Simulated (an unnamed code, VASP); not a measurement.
**GaN: VASP beside the unnamed code**

```
Ga N
1.0
     0.00000    2.25350    2.25350
     2.25350    0.00000    2.25350
     2.25350    2.25350    0.00000
Ga N
1 1
Direct
  0.96637 0.96637 0.96637
  0.75000 0.75000 0.75000
```

Change from the starting cell: all Ga atoms moved +0.263 Å, as atom 1 towards its neighbour atom 2 (N) at 1.952 Å.

Alike in both runs: task single point; functional PBE; k mesh 10 × 10 × 10; occupations gaussian, width 0.05 eV; no spin polarisation.

|  | VASP | unnamed code |
| --- | --- | --- |
| version | VASP 6.6.1 | unnamed code |
| potentials or method | VASP PAW PBE potentials, release 64 (Ga_d, N), cutoff 520 eV | scalar-relativistic, plane waves, PAW |
| valence electrons in the cell | 18 | 18 |

```tsv
	VASP	unnamed code	unnamed code less VASP
gap on the k mesh at the Fermi level (eV)	1.48	1.48	-0.002
least direct gap on the mesh (eV)	1.48	1.48	-0.002
pressure (GPa)	15.4	15.8	+0.39
traceless stress, the component that is largest in VASP (GPa)	17.63	18.19	+0.559
rms of the force components (eV/Å)	3.548	3.631	+0.0832
```

Atom by atom the forces differ by 0.083 eV/Å (rms over components). With one functional, cell and mesh, what is left measures potentials, basis and numerics.

Run times:

- unnamed code: 2.1 s of wall time on 1 thread of an Intel Xeon Platinum 8488C (Sapphire Rapids), started by `dft run input.yaml --threads 1 --pin off --max-ram 2560MiB --backend cpu --events-out ev --progress --plain --runs-dir out`.

Each run was timed once on a host shared with other jobs, which can slow it. A time includes anything else that the run computed. The unnamed code was a development build.
